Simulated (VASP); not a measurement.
**Pd2Au: relaxation of cell and atoms with r2SCAN**

Pd2Au:

```
Pd Au
1.0
    -4.01660   -4.01660    0.00000
     0.00000    4.01660    4.01660
    -4.01660    4.01660   -4.01660
Pd Au
8 4
Direct
  0.83248 0.17137 0.66635
  0.33374 0.16379 0.66848
  0.66879 0.33806 0.32995
  0.16416 0.33522 0.33123
  0.83134 0.66677 0.66605
  0.34172 0.67035 0.66691
  0.66881 0.83434 0.33130
  0.17261 0.83461 0.33285
  0.49803 0.00179 0.00384
  0.00042 0.99649 0.99842
  0.50235 0.49891 0.00008
  0.00504 0.50314 0.00405
```

```
Program                : VASP 6.6.1
Task                   : relaxation of cell and atoms
Functional             : r2SCAN
Potentials or basis    : VASP PAW PBE potentials, release 64 (Pd, Au)
Cutoff                 : 600 eV
k mesh                 : 3 × 3 × 2, shifted
Occupations            : gaussian, width 0.1 eV
Spin                   : no spin polarisation
Dipole correction      : no
Further INCAR settings : ALGO = Normal; EDIFF = 1e-06; ISYM = 0; IBRION = 2; EDIFFG = -0.04; NSW = 70; ISIF = 3
```

```yaml
Relaxed_volume: 15.73 Å³/atom
Relaxed_cell: a = 5.603 Å, b = 5.603 Å, c = 6.943 Å, α = 90.00°, β = 90.00°, γ = 120.00°
Space_group_after_relaxing_to_0.1_Å: P-3m1 (No. 164)
Energy_gained_by_relaxing: 16.2 meV/atom
Ionic_steps: 10
Pressure_after_relaxing: 0.0 GPa
Largest_force_after_relaxing: 0.031 eV/Å
Band_gap_on_the_k_mesh: zero (bands 62 and 63 overlap by 0.49 eV)
```

Forces in eV/Å, atoms in the order of the input:
```
Pd  -0.016  0.000 -0.011
Pd  -0.004 -0.007  0.008
Pd   0.002 -0.007 -0.011
Pd   0.000 -0.008 -0.003
Pd  -0.004  0.000 -0.005
Pd   0.010  0.011 -0.007
Pd   0.006 -0.011 -0.002
Pd   0.002  0.010  0.001
Au  -0.001 -0.024  0.009
Au  -0.007  0.028  0.011
Au  -0.007  0.020  0.015
Au   0.018 -0.013 -0.007
```

Step by step:
```
step  energy change (eV)  largest force (eV/Å)  pressure (GPa)  volume (Å³)
   1              0.0000                0.6134           -4.49       194.40
   2             -0.0149                0.3309            7.51       181.91
   3             -0.1317                0.4935            1.20       187.74
   4             -0.1865                0.1494            0.41       188.39
   5             -0.1888                0.1595            0.27       188.56
   6             -0.1918                0.0615           -0.41       189.26
   7             -0.1918                0.0637           -0.38       189.22
   8             -0.1931                0.0800            0.17       188.62
   9             -0.1932                0.0709            0.11       188.71
  10             -0.1939                0.0315            0.05       188.77
```

Final structure:
```xyz
12
Lattice="-3.9616 -3.9616 0.0000 -0.0004 3.9620 3.9622 -4.0086 4.0088 -4.0084" Properties=species:S:1:pos:R:3 pbc="T T T"
Pd   -5.9630    0.0155   -1.9899
Pd   -3.9827    1.9959   -1.9919
Pd   -3.9998    0.0319   -0.0234
Pd   -2.0186    2.0116   -0.0247
Pd   -5.9642    1.9950   -0.0096
Pd   -3.9852    3.9756   -0.0095
Pd   -4.0004    2.0121    1.9570
Pd   -2.0195    3.9918    1.9563
Au   -1.9884   -1.9816    0.0026
Au   -4.0122    4.0037   -4.0055
Au   -5.9944    4.0041   -2.0250
Au   -0.0085    1.9785    1.9849
```

Levels at points of the mesh, in eV from the Fermi level:
```csv
k point,band 59,band 60,band 61,band 62,band 63,band 64,band 65,band 66,band 67,band 68
"(0.00, 0.00, 0.25)",0.07,0.07,0.20,0.20,0.20,1.55,1.55,1.55,3.09,3.09
```

It took 46 min on 4 MPI ranks on Oxide Virtual Turin-like Processor, with other jobs on the host, peak memory 0.47 GiB a rank.

Caveat: the k points lie up to 0.45 Å⁻¹ apart in the final cell; the PAW data sets were made with another functional, which shifts forces and pressure a little; spin-orbit coupling is left out, which moves the levels of the heavy elements.
